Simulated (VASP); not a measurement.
# Si5NiO12 (P1) in VASP: notebook

Si5NiO12 is run at these levels: PBEsol+U; tasks: single point.

Program: VASP 6.6.1. These are calculated values, not measurements. Logs are shortened: lines on timing, memory, paths and dates and some standing lists are left out, and cuts for length are marked.

## (1) The cell of the first run

The typed cell holds 18 atoms: a = 9.833 Å, b = 4.916 Å, c = 5.408 Å, α = 90.00°, β = 90.00°, γ = 120.00°.

## (2) Single point, PBEsol+U, collinear spin

The input, INCAR:

```
SYSTEM = Si5NiO12
  PREC = Accurate
  ENCUT = 520
  EDIFF = 1E-7
  ISMEAR = 0
  SIGMA = 0.05
  LREAL = Auto
  LASPH = .TRUE.
  NELM = 150
  ALGO = Normal
  ISIF = 2
  LWAVE = .FALSE.
  LCHARG = .TRUE.
  ISPIN = 2
  MAGMOM = 2.13 0 0 0 0 0 0.38 0.01 0.32 0.03 0.03 0.03 0.05 0.01 0.35 0.01 0.37 0
  LORBIT = 11
  LMAXMIX = 4
  LDAU = .TRUE.
  LDAUTYPE = 2
  LDAUL = 2 -1 -1
  LDAUU = 5 0 0
  LDAUJ = 0 0 0
  LDAUPRINT = 1
  GGA = PS
  LVHAR = .TRUE.
  NBANDS = 70
  KPAR = 4
```

The input, KPOINTS:

```
regular mesh
0
G
  4 4 3
  0 0 0
```

The input, POSCAR:

```
Si5NiO12
1.0
    9.8327200000      0.0000000000      0.0000000000
   -2.4581800000      4.2576927000      0.0000000000
    0.0000000000      0.0000000000      5.4084000000
Ni Si O
1 5 12
Direct
    0.2276730509      0.0167602132      0.6729315115
    0.7327447177      0.9822286950      0.6596868457
    0.9955031988      0.4569620289      0.3361602475
    0.5019566314      0.4560873913      0.3242791530
    0.2723466675      0.5663218984      0.0193944739
    0.7693824824      0.5215083281      0.9891612292
    0.2005962525      0.3375042496      0.7777810626
    0.7047173918      0.2536846634      0.7758837011
    0.3643616813      0.1172396500      0.4218935507
    0.8583674432      0.1173683190      0.4332581123
    0.4353541174      0.5941417731      0.1126439093
    0.9334413600      0.5751193706      0.1041009841
    0.1428784063      0.4226063247      0.2408122776
    0.6414641766      0.4105526909      0.2103090048
    0.0409574612      0.7049881868      0.5639303615
    0.5676724717      0.7039345913      0.5531612583
    0.3062425160      0.9129617074      0.9362867776
    0.7998856691      0.8507141800      0.8740508076
```

Potentials or basis: VASP PAW PBE potentials, release 64 (Ni, Si, O).

On the command line:

```console
cat potpaw_PBE.64/Ni/POTCAR potpaw_PBE.64/Si/POTCAR potpaw_PBE.64/O/POTCAR > POTCAR
mpirun -np 4 vasp_std > vasp.out
```

OUTCAR:

```text
SYSTEM = Si5NiO12
   PREC = Accurate
   ENCUT = 520
   EDIFF = 1E-7
   ISMEAR = 0
   LREAL = Auto
   LASPH = .TRUE.
   NELM = 150
   ISIF = 2
   ISPIN = 2
   LORBIT = 11
   GGA = PS

 ion  position               nearest neighbor table
   1  0.228  0.017  0.673-   9 1.80  15 1.80  17 1.81   7 1.82   5 3.10   4 3.11
   2  0.733  0.982  0.660-  16 1.62   8 1.62  18 1.62  10 1.63   3 3.03   6 3.04   4 3.04   6 3.06

   3  0.996  0.457  0.336-  10 1.62  13 1.62  12 1.62  15 1.63   2 3.03   5 3.03   6 3.04
   4  0.502  0.456  0.324-  14 1.62   9 1.62  11 1.63  16 1.63   2 3.04   5 3.06   6 3.08   1 3.11

   5  0.272  0.566  0.019-  11 1.62  17 1.63  13 1.63   7 1.64   3 3.03   4 3.06   1 3.10
   6  0.769  0.522  0.989-  18 1.62  14 1.62   8 1.62  12 1.62   2 3.04   3 3.04   2 3.06   4 3.08

   7  0.201  0.338  0.778-   5 1.64   1 1.82
   8  0.705  0.254  0.776-   2 1.62   6 1.62
   9  0.364  0.117  0.422-   4 1.62   1 1.80
  10  0.858  0.117  0.433-   3 1.62   2 1.63
  11  0.435  0.594  0.113-   5 1.62   4 1.63
  12  0.933  0.575  0.104-   6 1.62   3 1.62
  13  0.143  0.423  0.241-   3 1.62   5 1.63
  14  0.641  0.411  0.210-   4 1.62   6 1.62
  15  0.041  0.705  0.564-   3 1.63   1 1.80
  16  0.568  0.704  0.553-   2 1.62   4 1.63
  17  0.306  0.913  0.936-   5 1.63   1 1.81
  18  0.800  0.851  0.874-   6 1.62   2 1.62

  Warning from LATTYP: Monoclinic adjustment (A1->A3, A2->A1, A3->A2)!
  LATTYP: Found a simple orthorhombic cell.
 ALAT       =     4.9163600397
 B/A-ratio  =     1.1000821657
 C/A-ratio  =     1.7320507982

  Lattice vectors:

 A1 = (  -2.4581800000,   4.2576927000,   0.0000000000)
 A2 = (   0.0000000000,   0.0000000000,   5.4084000000)
 A3 = (   7.3745400000,   4.2576927000,   0.0000000000)

Analysis of symmetry for initial positions (statically):
=====================================================================
 Subroutine PRICEL returns:
 Original cell was already a primitive cell.

 Routine SETGRP: Setting up the symmetry group for a
 simple orthorhombic supercell.

 Subroutine GETGRP returns: Found  1 space group operations
 (whereof  1 operations were pure point group operations)
 out of a pool of  8 trial point group operations.

The static configuration has the point symmetry C_1 .

Analysis of symmetry for dynamics (positions and initial velocities):
=====================================================================
 Subroutine PRICEL returns:
 Original cell was already a primitive cell.

 Routine SETGRP: Setting up the symmetry group for a
 simple orthorhombic supercell.

 Subroutine GETGRP returns: Found  1 space group operations
 (whereof  1 operations were pure point group operations)
 out of a pool of  8 trial point group operations.

The dynamic configuration has the point symmetry C_1 .

Analysis of structural, dynamic, and magnetic symmetry:
=====================================================================
 Subroutine PRICEL returns:
 Original cell was already a primitive cell.

 Routine SETGRP: Setting up the symmetry group for a
 simple orthorhombic supercell.

 Subroutine GETGRP returns: Found  1 space group operations
 (whereof  1 operations were pure point group operations)
 out of a pool of  8 trial point group operations.

The overall configuration has the point symmetry C_1 .

 Subroutine INISYM returns: Found  1 space group operations
 (whereof  1 operations are pure point group operations),
 and found     1 'primitive' translations

----------------------------------------------------------------------------------------

                                     Primitive cell

  volume of cell :     226.4210

  direct lattice vectors                    reciprocal lattice vectors
     9.832720000  0.000000000  0.000000000     0.101701259  0.058717248  0.000000000
    -2.458180000  4.257692700  0.000000000     0.000000000  0.234868994  0.000000000
[... 144 lines left out ...]
   U (eV)           for each species LDAUU =   5.0  0.0  0.0
   J (eV)           for each species LDAUJ =   0.0  0.0  0.0
   GGA     = PS    functional components
   LHFCALC =     F    Hartree Fock is set to
   AEXX    =    0.0000 exact exchange contribution
   IVDW    =     0    specifies the selected vdW correction
   LEPSILON=     F    determine dielectric tensor
   LRPA    =     F    only Hartree local field effects (RPA)
 spin polarized calculation
 Gauss-broadening in eV      SIGMA  =   0.05
  energy-cutoff  :      520.00
  volume of cell :      226.42
 maximum number of plane-waves:      6144
 NGX is ok and might be reduce to    80

atom =   1  type =  1  l = 2

 onsite density matrix

spin component  1

  1.0387  0.0001 -0.0011  0.0039  0.0012
  0.0001  1.0174 -0.0203  0.0012 -0.0117
 -0.0011 -0.0203  1.0164  0.0010  0.0101
  0.0039  0.0012  0.0010  1.0510 -0.0017
  0.0012 -0.0117  0.0101 -0.0017  1.0033

spin component  2

  0.3827  0.0078  0.0264 -0.0502 -0.0385
  0.0078  0.6848  0.2457 -0.0090  0.0852
  0.0264  0.2457  0.7815 -0.0118 -0.0786
 -0.0502 -0.0090 -0.0118  0.4219 -0.0102
 -0.0385  0.0852 -0.0786 -0.0102  0.8029

 occupancies and eigenvectors

  o =  0.3451  v =  0.0000  0.0000  0.0000  0.0000  0.0000  0.8306 -0.0186 -0.0098  0.5501  0.0840      0.0000  0.0000  0.0000  0.0000  0.0000  0.0000  0.0000  0.0000  0.0000  0.0000
  o =  0.4449  v =  0.0000  0.0000  0.0000  0.0000  0.0000  0.1522  0.7078 -0.6021 -0.1724 -0.2892      0.0000  0.0000  0.0000  0.0000  0.0000  0.0000  0.0000  0.0000  0.0000  0.0000
  o =  0.4549  v =  0.0000  0.0000  0.0000  0.0000  0.0000 -0.5273  0.1894 -0.0952  0.8164 -0.1024      0.0000  0.0000  0.0000  0.0000  0.0000  0.0000  0.0000  0.0000  0.0000  0.0000
  o =  0.8434  v =  0.0000  0.0000  0.0000  0.0000  0.0000  0.0815 -0.2732  0.1499  0.0148 -0.9466      0.0000  0.0000  0.0000  0.0000  0.0000  0.0000  0.0000  0.0000  0.0000  0.0000
  o =  0.9855  v =  0.0000  0.0000  0.0000  0.0000  0.0000  0.0480  0.6230  0.7784 -0.0295 -0.0529      0.0000  0.0000  0.0000  0.0000  0.0000  0.0000  0.0000  0.0000  0.0000  0.0000
  o =  0.9960  v = -0.0046  0.7176  0.4485 -0.0071  0.5327  0.0000  0.0000  0.0000  0.0000  0.0000      0.0000  0.0000  0.0000  0.0000  0.0000  0.0000  0.0000  0.0000  0.0000  0.0000
  o =  0.9978  v = -0.0431 -0.1819 -0.6161  0.0427  0.7640  0.0000  0.0000  0.0000  0.0000  0.0000      0.0000  0.0000  0.0000  0.0000  0.0000  0.0000  0.0000  0.0000  0.0000  0.0000
  o =  1.0376  v =  0.9608 -0.0270 -0.0132 -0.2705  0.0523  0.0000  0.0000  0.0000  0.0000  0.0000      0.0000  0.0000  0.0000  0.0000  0.0000  0.0000  0.0000  0.0000  0.0000  0.0000
  o =  1.0431  v = -0.0013 -0.6675  0.6461  0.0995  0.3565  0.0000  0.0000  0.0000  0.0000  0.0000      0.0000  0.0000  0.0000  0.0000  0.0000  0.0000  0.0000  0.0000  0.0000  0.0000
  o =  1.0523  v = -0.2737 -0.0752  0.0401 -0.9566  0.0524  0.0000  0.0000  0.0000  0.0000  0.0000      0.0000  0.0000  0.0000  0.0000  0.0000  0.0000  0.0000  0.0000  0.0000  0.0000

 number of electron     101.9999986 magnetization       4.0000087

 Free energy of the ion-electron system (eV)
  ---------------------------------------------------
  ext. energy  EPLUGINS =         0.00000000
  ---------------------------------------------------
  free energy    TOTEN  =      -136.85873159 eV

  energy without entropy =     -136.85709013  energy(sigma->0) =     -136.85791086

 E-fermi :   1.2122     XC(G=0):  -9.5845

 val. band max:        1.1602338813   @ k =  -0.2500   0.2500  -0.3333
 cond. band min:       1.2645733081   @ k =   0.0000   0.5000   0.3333
 fundamental gap:      0.1043394267
 Fermi energy:         1.2121723250

 spin component 1

 k-point     1 :       0.0000    0.0000    0.0000
  band No.  band energies     occupation
      1     -18.3778      1.00000
      2     -17.6667      1.00000
      3     -17.4731      1.00000
      4     -16.9490      1.00000
      5     -16.8009      1.00000
      6     -16.3665      1.00000
[... 3161 lines left out ...]
     62      11.1371      0.00000
     63      11.2478      0.00000

 [... further k-points ...]

 [bands above 63 left out]

------------------------ aborting loop because EDIFF is reached ----------------------------------------

  FORCE on cell =-STRESS in cart. coord.  units (eV):
  Direction    XX          YY          ZZ          XY          YZ          ZX
  --------------------------------------------------------------------------------------
  -------------------------------------------------------------------------------------
  Total        0.4117220      1.1601819      1.7028764      0.1615655     -0.8738804      0.1355427
  in kB        2.9133850      8.2095599     12.0497188      1.1432531     -6.1836629      0.9591131
  external PRESSURE =       7.7242212 kB  Pullay stress =       0.0000000 kB

 VOLUME and BASIS-vectors are now :
 -----------------------------------------------------------------------------
  energy-cutoff  :      520.00
  volume of cell :      226.42
      direct lattice vectors                 reciprocal lattice vectors
     9.832720000  0.000000000  0.000000000     0.101701259  0.058717248  0.000000000
    -2.458180000  4.257692700  0.000000000     0.000000000  0.234868994  0.000000000
     0.000000000  0.000000000  5.408400000     0.000000000  0.000000000  0.184897567

 POSITION                                       TOTAL-FORCE (eV/Angst)
 -----------------------------------------------------------------------------------
      2.19745      0.07136      3.63948         0.062457     -0.018222     -0.033390
      4.79038      4.18203      3.56785        -0.015652      0.004174     -0.002690
      8.66521      1.94560      1.81809         0.027499     -0.039520     -0.034263
      3.81445      1.94188      1.75383         0.017627      0.029676      0.002900
      1.28579      2.41122      0.10489         0.040823     -0.011550      0.056112
      6.28316      2.22042      5.34978         0.020037      0.016172     -0.008451
[... 10 lines left out ...]
      0.76697      3.88711      5.06381        -0.444304      0.277939     -0.583184
      5.77384      3.62208      4.72722         0.010248      0.025111      0.012702
 -----------------------------------------------------------------------------------
    total drift:                               -0.012632      0.001809      0.001995

  FREE ENERGIE OF THE ION-ELECTRON SYSTEM (eV)
  ---------------------------------------------------
  free  energy   TOTEN  =      -136.8587315881 eV

  energy  without entropy=     -136.8570901348  energy(sigma->0) =     -136.85791086

 total charge

# of ion       s       p       d       tot
------------------------------------------
    1        0.486   0.696   8.163   9.345
    2        0.650   1.003   0.000   1.654
    3        0.656   1.003   0.000   1.660
    4        0.655   1.005   0.000   1.660
    5        0.661   1.007   0.000   1.668
    6        0.649   1.002   0.000   1.652
[... 10 lines left out ...]
   17        1.565   3.481   0.000   5.046
   18        1.547   3.678   0.000   5.226
--------------------------------------------------
tot         22.400  48.996   8.163  79.560

 magnetization (x)

# of ion       s       p       d       tot
------------------------------------------
    1       -0.005   0.058   2.049   2.102
    2       -0.000  -0.000   0.000  -0.000
    3        0.000   0.002   0.000   0.002
    4        0.001   0.003   0.000   0.004
    5       -0.000   0.002   0.000   0.002
    6       -0.000   0.000   0.000   0.000
[... 10 lines left out ...]
   17        0.010   0.349   0.000   0.359
   18        0.000   0.004   0.000   0.004
--------------------------------------------------
tot          0.038   1.592   2.049   3.679
```

Run time: 13 min. Hardware: 4 MPI ranks of Oxide Virtual Turin-like, shared host; peak memory 0.78 GiB.

What came out:

- Free energy: -136.8587 eV
- Pressure: 0.8 GPa
- Largest force: 0.843 eV/Å
- Band gap on the k mesh: 0.10 eV (least direct gap 0.11 eV)
- Net moment: 4.00 μB per cell
- Site moments: Ni +2.10; Si -0.00, +0.00 (each value once); O +0.37, +0.01, +0.32, +0.03, +0.05, +0.34, +0.36, +0.00 (each value once) μB
- Valence electrons inside the program's atomic spheres: Ni 9.35; Si 1.65, 1.66, 1.67 (each value once); O 5.03, 5.22, 5.06, 5.21, 5.20, 5.05, 5.23 (each value once)

Forces in eV/Å, atoms in the order of the input:
```
Ni   0.062 -0.018 -0.033
Si  -0.016  0.004 -0.003
Si   0.027 -0.040 -0.034
Si   0.018  0.030  0.003
Si   0.041 -0.012  0.056
Si   0.020  0.016 -0.008
O    0.363 -0.559 -0.320
O   -0.012  0.013 -0.009
O   -0.512 -0.280  0.609
O    0.006 -0.014 -0.012
O    0.013  0.021 -0.013
O    0.025  0.010 -0.001
O    0.016 -0.015 -0.002
O    0.008 -0.012  0.020
O    0.390  0.575  0.310
O   -0.019 -0.023  0.009
O   -0.444  0.278 -0.583
O    0.010  0.025  0.013
```

Eigenvalues of the final occupation matrices:
| site | spin | trace | eigenvalues |
| --- | --- | --- | --- |
| site 1 d | 1 | 5.13 | 1.00 1.00 1.04 1.04 1.05 |
| site 1 d | 2 | 3.07 | 0.35 0.44 0.45 0.84 0.99 |

Caveat: the PAW data sets were made with another functional, which shifts forces and pressure a little; a cell with one magnetic atom can't hold antiferromagnetic order, which such compounds often take. A k mesh can miss the band edges.

(Continued in part 2 of 2.)
